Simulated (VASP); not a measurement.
The system is TlBr.

```
CELL_PARAMETERS angstrom
3.98000 0.00000 0.00000
0.00000 3.98000 0.00000
0.00000 0.00000 3.98000
ATOMIC_POSITIONS crystal
Tl 0.00000 0.00000 0.00000
Br 0.50000 0.50000 0.50000
```

| Quantity | Value |
| --- | --- |
| Program | VASP 6.6.1 |
| Task | relaxation of cell and atoms |
| Functional | revPBE |
| Dispersion | D3(BJ) |
| Potentials or basis | VASP PAW PBE potentials, release 64 (Tl_d, Br) |
| Cutoff | 500 eV |
| k mesh | 7 × 7 × 7 |
| Occupations | fermi-dirac, width 0.05 eV |
| Spin | no spin polarisation |

At the start: pressure 0.4 GPa; volume 31.52 Å³/atom.

Where does the relaxation end?

Over 9 steps the energy falls by 40.6 meV/atom and the volume is 34.53 Å³/atom (+9.6 %); space group Pm-3m (No. 221, to 0.1 Å) before and after.

Step by step:
```
step  energy change (eV)  largest force (eV/Å)  pressure (GPa)  volume (Å³)
   1              0.0000                0.0000            0.39        63.04
   2             -0.0018                0.0000            0.47        63.75
   3             -0.0242                0.0000            3.64        65.91
   4             -0.0759                0.0000           -1.03        70.37
   5             -0.0809                0.0000           -0.32        69.32
   6             -0.0810                0.0000            0.26        68.90
   7             -0.0812                0.0000           -0.03        69.09
   8             -0.0811                0.0000            0.23        68.92
   9             -0.0812                0.0000            0.00        69.07
```

Final structure:
```cif
data_structure
_symmetry_space_group_name_H-M 'P 1'
_symmetry_Int_Tables_number 1
_cell_length_a 4.1029
_cell_length_b 4.1029
_cell_length_c 4.1029
_cell_angle_alpha 90.000
_cell_angle_beta 90.000
_cell_angle_gamma 90.000
_cell_volume 69.07
loop_
_atom_site_label
_atom_site_type_symbol
_atom_site_fract_x
_atom_site_fract_y
_atom_site_fract_z
_atom_site_occupancy
Tl1 Tl 0.00000 0.00000 0.00000 1
Br1 Br 0.50000 0.50000 0.50000 1
```

Caveat: the PAW data sets were made with another functional, which shifts forces and pressure a little.

Run time: the revPBE+D3(BJ) cell relaxation behind this (2 atoms in its input) took 2.6 min on one MPI rank of Intel Xeon 8259CL. Launch command: `mpirun -np 1 vasp_std > vasp.out`. The host was shared with other jobs, which can slow a run.
